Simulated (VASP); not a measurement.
# Cl (Fd-3m) in VASP: single point with PBE

Aim: the single point of Cl with PBE.

Program: VASP 6.6.1. These are calculated values, not measurements. Logs are shortened: lines on timing, memory, paths and dates and some standing lists are left out, and cuts for length are marked.

## (1) The cell of the first run

It takes space group Fd-3m (No. 227, cubic). The conventional cell has a = 6.525 Å, b = 6.525 Å, c = 6.525 Å, α = 90.00°, β = 90.00°, γ = 90.00°. Within 3.7 Å of Cl (site symmetry -43m) lie 4 Cl at 2.83 Å.

## (2) Single point, PBE (volume scaled by 1.025)

Input file INCAR:

```
SYSTEM = Cl
ALGO = Normal ; EDIFF = 1E-6
ENCUT = 520 ; GGA = PE
ISIF = 2 ; ISMEAR = -1
LASPH = .TRUE. ; LCHARG = .TRUE.
LELF = .TRUE. ; LREAL = .FALSE.
LVHAR = .TRUE. ; LWAVE = .FALSE.
NBANDS = 14 ; NELM = 100
PREC = Accurate ; SIGMA = 0.08
```

Input file KPOINTS:

```
k-points
0
G
  14 14 14
  0 0 0
```

Input file POSCAR:

```
Cl
1.0
    0.0000000000      3.2625935972      3.2625935972
    3.2625935972      0.0000000000      3.2625935972
    3.2625935972      3.2625935972      0.0000000000
Cl
2
Direct
    0.0000000000      0.0000000000      0.0000000000
    0.2500000000      0.2500000000      0.2500000000
```

Potentials or basis: VASP PAW PBE potentials, release 64 (Cl).

Run with:

```sh
$ cat potpaw_PBE.64/Cl/POTCAR > POTCAR
$ mpirun -np 1 vasp_std > vasp.out
```

OUTCAR:

```text
SYSTEM = Cl
   EDIFF = 1E-6
   ENCUT = 520
   GGA = PE
   ISIF = 2
   ISMEAR = -1
   LASPH = .TRUE.
   LREAL = .FALSE.
   NELM = 100
   PREC = Accurate

 ion  position               nearest neighbor table
   1  0.000  0.000  0.000-
   2  0.250  0.250  0.250-

  LATTYP: Found a face centered cubic cell.
 ALAT       =     6.5251871944

  Lattice vectors:

 A1 = (   0.0000000000,   3.2625935972,   3.2625935972)
 A2 = (   3.2625935972,   0.0000000000,   3.2625935972)
 A3 = (   3.2625935972,   3.2625935972,   0.0000000000)

Analysis of symmetry for initial positions (statically):
=====================================================================
 Subroutine PRICEL returns:
 Original cell was already a primitive cell.

 Routine SETGRP: Setting up the symmetry group for a
 face centered cubic supercell.

 Subroutine GETGRP returns: Found 48 space group operations
 (whereof 24 operations were pure point group operations)
 out of a pool of 48 trial point group operations.

The static configuration has the point symmetry T_d .
 The point group associated with its full space group is O_h .

Analysis of symmetry for dynamics (positions and initial velocities):
=====================================================================
 Subroutine PRICEL returns:
 Original cell was already a primitive cell.

 Routine SETGRP: Setting up the symmetry group for a
 face centered cubic supercell.

 Subroutine GETGRP returns: Found 48 space group operations
 (whereof 24 operations were pure point group operations)
 out of a pool of 48 trial point group operations.

The dynamic configuration has the point symmetry T_d .
 The point group associated with its full space group is O_h .

 Subroutine INISYM returns: Found 48 space group operations
 (whereof 24 operations are pure point group operations),
 and found     1 'primitive' translations

----------------------------------------------------------------------------------------

                                     Primitive cell

  volume of cell :      69.4575

  direct lattice vectors                    reciprocal lattice vectors
     0.000000000  3.262593597  3.262593597    -0.153252308  0.153252308  0.153252308
     3.262593597  0.000000000  3.262593597     0.153252308 -0.153252308  0.153252308
     3.262593597  3.262593597  0.000000000     0.153252308  0.153252308 -0.153252308

  length of vectors
     4.614004114  4.614004114  4.614004114     0.265440784  0.265440784  0.265440784

  position of ions in fractional coordinates (direct lattice)
     0.000000000  0.000000000  0.000000000
     0.250000000  0.250000000  0.250000000

  ion indices of the primitive-cell ions
   primitive index   ion index
                 1           1
                 2           2

----------------------------------------------------------------------------------------

 KPOINTS: k-points

Automatic generation of k-mesh.
 Grid dimensions read from file:
 generate k-points for:   14   14   14

 Generating k-lattice:

  Cartesian coordinates                     Fractional coordinates (reciprocal lattice)
    -0.010946593  0.010946593  0.010946593     0.071428571  0.000000000  0.000000000
     0.010946593 -0.010946593  0.010946593     0.000000000  0.071428571  0.000000000
     0.010946593  0.010946593 -0.010946593     0.000000000  0.000000000  0.071428571

  Length of vectors
     0.018960056  0.018960056  0.018960056

  Shift w.r.t. Gamma in fractional coordinates (k-lattice)
     0.000000000  0.000000000  0.000000000

 Subroutine IBZKPT returns following result:
 ===========================================

 Found    104 irreducible k-points:

 Following reciprocal coordinates:
            Coordinates               Weight
  0.000000  0.000000  0.000000      1.000000
  0.071429  0.000000  0.000000      8.000000
  0.142857  0.000000  0.000000      8.000000
  0.214286  0.000000  0.000000      8.000000
  0.285714  0.000000  0.000000      8.000000
  0.357143  0.000000  0.000000      8.000000
[... 16 lines left out ...]
  0.214286  0.142857  0.000000     24.000000
  0.285714  0.142857  0.000000     24.000000
 [... further k-points ...]
   k-points           NKPTS =    104   k-points in BZ     NKDIM =    104   number of bands    NBANDS=     14
   number of dos      NEDOS =    301   number of ions     NIONS =      2
   total plane-waves  NPLWV =  46656
   dimension x,y,z NGX =    36 NGY =   36 NGZ =   36
   dimension x,y,z NGXF=    72 NGYF=   72 NGZF=   72
   ions per type =               2
   NGX,Y,Z   is equivalent  to a cutoff of  12.97, 12.97, 12.97 a.u.
   NGXF,Y,Z  is equivalent  to a cutoff of  25.94, 25.94, 25.94 a.u.
 SYSTEM =  Cl
   PREC   = accura    normal or accurate (medium, high low for compatibility)
   ISTART =      0    job   : 0-new  1-cont  2-samecut
   ICHARG =      2    charge: 1-file 2-atom 10-const
   ISPIN  =      1    spin polarized calculation?
   LNONCOLLINEAR =      F non collinear calculations
   LSORBIT =      F    spin-orbit coupling
   LASPH  =      T    aspherical Exc in radial PAW
   ENCUT  =  520.0 eV  38.22 Ry    6.18 a.u.   8.58  8.58  8.58*2*pi/ulx,y,z
   NELM   =    100;   NELMIN=  2; NELMDL= -5     # of ELM steps
   EDIFF  = 0.1E-05   stopping-criterion for ELM
   LREAL  =      F    real-space projection
   EDIFFG = 0.1E-04   stopping-criterion for IOM
   NSW    =      0    number of steps for IOM
   IBRION =     -1    ionic relax: 0-MD 1-quasi-New 2-CG
   NFREE  =      0    steps in history (QN), initial steepest desc. (CG)
   ISIF   =      2    stress and relaxation
   ISYM   =      2    0-nonsym 1-usesym 2-fastsym
   POTIM  = 0.5000    time-step for ionic-motion
   TEBEG  =    0.0;   TEEND  =   0.0 temperature during run
   PSTRESS=    0.0 pullay stress
   NELECT =      14.0000    total number of electrons
   NUPDOWN=      -1.0000    fix difference up-down
   EMIN   =  10.00;   EMAX   =-10.00  energy-range for DOS
   EFERMI =   0.00;   METHOD = LEGACY
   ISMEAR =    -1;   SIGMA  =   0.08  broadening in eV -4-tet -1-fermi 0-gaus
   EFERMI_NEDOS =   21; number of points for ismear=-14 and -15
   IALGO  =     38    algorithm
   IMIX   =      4    mixing-type and parameters
     AMIX     =   0.40;   BMIX     =  1.00
     AMIX_MAG =   1.60;   BMIX_MAG =  1.00
  volume/ion in A,a.u.               =      34.73       234.36
  Fermi-wavevector in a.u.,A,eV,Ry     =   0.959867  1.813886 12.535663  0.921345
  Thomas-Fermi vector in A             =   2.089101
   LORBIT       =      0    0 simple, 1 ext, 2 COOP (PROOUT), +10 PAW based schemes
   GGA     = PE    functional components
   LHFCALC =     F    Hartree Fock is set to
   AEXX    =    0.0000 exact exchange contribution
   IVDW    =     0    specifies the selected vdW correction
   LEPSILON=     F    determine dielectric tensor
   LRPA    =     F    only Hartree local field effects (RPA)
 non-spin polarized calculation
  energy-cutoff  :      520.00
  volume of cell :       69.46
 maximum number of plane-waves:      1899
   NGX = 17   NGY = 17   NGZ = 17

 number of electron      14.0000001 magnetization

 Free energy of the ion-electron system (eV)
  ---------------------------------------------------
  ext. energy  EPLUGINS =         0.00000000
  ---------------------------------------------------
  free energy    TOTEN  =        -2.02914503 eV

  energy without entropy =       -1.91823747  energy(sigma->0) =       -1.97369125

 E-fermi :  -1.5561     XC(G=0):  -6.9514

 val. band max:       -1.5616330199   @ k =   0.4286   0.2857   0.0714
 cond. band min:      -1.5525471717   @ k =  -0.2143   0.3571   0.1429
 fundamental gap:      0.0090858482
 Fermi energy:        -1.5560662167

 k-point     1 :       0.0000    0.0000    0.0000
  band No.  band energies     occupation
      1     -16.4697      2.00000
      2     -14.2319      2.00000
      3      -4.1179      2.00000
      4      -4.1179      2.00000
      5      -4.1179      2.00000
      6      -2.3418      1.99989
      7      -2.3418      1.99989
      8      -2.3418      1.99989
      9       4.9043      0.00000
     10       9.1139      0.00000
     11       9.1139      0.00000
     12      10.5824      0.00000
     13      10.5824      0.00000
     14      10.5824      0.00000

 k-point     2 :       0.0714    0.0000    0.0000
  band No.  band energies     occupation
      1     -16.4516      2.00000
      2     -14.2575      2.00000
      3      -4.1419      2.00000
      4      -4.1419      2.00000
      5      -4.1374      2.00000
      6      -2.3222      1.99986
      7      -2.3112      1.99984
      8      -2.3112      1.99984
      9       5.0044      0.00000
     10       8.9994      0.00000
     11       8.9994      0.00000
     12      10.4952      0.00000
     13      10.8046      0.00000
     14      10.8046      0.00000

 k-point     3 :       0.1429    0.0000    0.0000
  band No.  band energies     occupation
      1     -16.3988      2.00000
      2     -14.3315      2.00000
      3      -4.2049      2.00000
      4      -4.2049      2.00000
      5      -4.1953      2.00000
      6      -2.2591      1.99969
      7      -2.2295      1.99956
      8      -2.2295      1.99956
      9       5.2837      0.00000
     10       8.7967      0.00000
     11       8.7967      0.00000
     12      10.2907      0.00000
     13      11.3041      0.00000
     14      11.3041      0.00000
[... 324 lines left out ...]
 k-point    23 :       0.2143    0.1429    0.0000
  band No.  band energies     occupation
      1     -16.3106      2.00000
      2     -14.4516      2.00000
      3      -4.4221      2.00000
      4      -4.4076      2.00000
      5      -3.9632      2.00000
      6      -2.5256      1.99999
      7      -1.9691      1.98862
      8      -1.9621      1.98758
      9       5.7189      0.00000
     10       7.8453      0.00000
     11       9.4006      0.00000
     12      10.9060      0.00000
     13      11.2695      0.00000
     14      11.3403      0.00000

 k-point    24 :       0.2857    0.1429    0.0000
  band No.  band energies     occupation
      1     -16.2193      2.00000
      2     -14.5716      2.00000
      3      -4.5519      2.00000
      4      -4.4884      2.00000
      5      -3.9594      2.00000
      6      -2.4905      1.99998
      7      -1.8574      1.95480
      8      -1.8217      1.93027
      9       6.1017      0.00000
     10       7.6793      0.00000
     11       9.3510      0.00000
     12      10.4823      0.00000
     13      10.9993      0.00000
     14      11.4339      0.00000

 [... further k-points ...]
[... 5 lines left out ...]
  --------------------------------------------------------------------------------------
  -------------------------------------------------------------------------------------
  Total       -0.1947197     -0.1947197     -0.1947197     -0.0000000     -0.0000000      0.0000000
  in kB       -4.4916041     -4.4916041     -4.4916041     -0.0000000     -0.0000000      0.0000000
  external PRESSURE =      -4.4916041 kB  Pullay stress =       0.0000000 kB

 VOLUME and BASIS-vectors are now :
 -----------------------------------------------------------------------------
  energy-cutoff  :      520.00
  volume of cell :       69.46
      direct lattice vectors                 reciprocal lattice vectors
     0.000000000  3.262593597  3.262593597    -0.153252308  0.153252308  0.153252308
     3.262593597  0.000000000  3.262593597     0.153252308 -0.153252308  0.153252308
     3.262593597  3.262593597  0.000000000     0.153252308  0.153252308 -0.153252308

 POSITION                                       TOTAL-FORCE (eV/Angst)
 -----------------------------------------------------------------------------------
      0.00000      0.00000      0.00000        -0.000000     -0.000000     -0.000000
      1.63130      1.63130      1.63130         0.000000      0.000000      0.000000
 -----------------------------------------------------------------------------------
    total drift:                                0.000000      0.000000      0.000000

  FREE ENERGIE OF THE ION-ELECTRON SYSTEM (eV)
  ---------------------------------------------------
  free  energy   TOTEN  =        -2.0291450299 eV

  energy  without entropy=       -1.9182374687  energy(sigma->0) =       -1.97369125
```

It took 32 s on 1 thread of Intel Xeon 6975P-C (Granite Rapids), shared host; peak memory 0.23 GiB.

What came out:

```
Free energy            : -2.0291 eV
Pressure               : -0.4 GPa
Band gap on the k mesh : zero (band 7 reaches -1.24 eV, above the bottom of band 8 at -2.34 eV)
```

Levels at points of the mesh, in eV from the Fermi level:
```tsv
k point	band 3	band 4	band 5	band 6	band 7	band 8	band 9	band 10	band 11	band 12
(0.00, 0.00, 0.00)	-2.56	-2.56	-2.56	-0.79	-0.79	-0.79	6.46	10.67	10.67	12.14
(0.50, 0.00, 0.00)	-3.02	-2.94	-2.94	-0.28	-0.28	-0.16	8.78	9.39	10.36	10.36
(0.50, 0.50, 0.00)	-3.35	-3.35	-1.71	-1.71	0.32	0.32	8.35	8.35	12.24	12.24
```
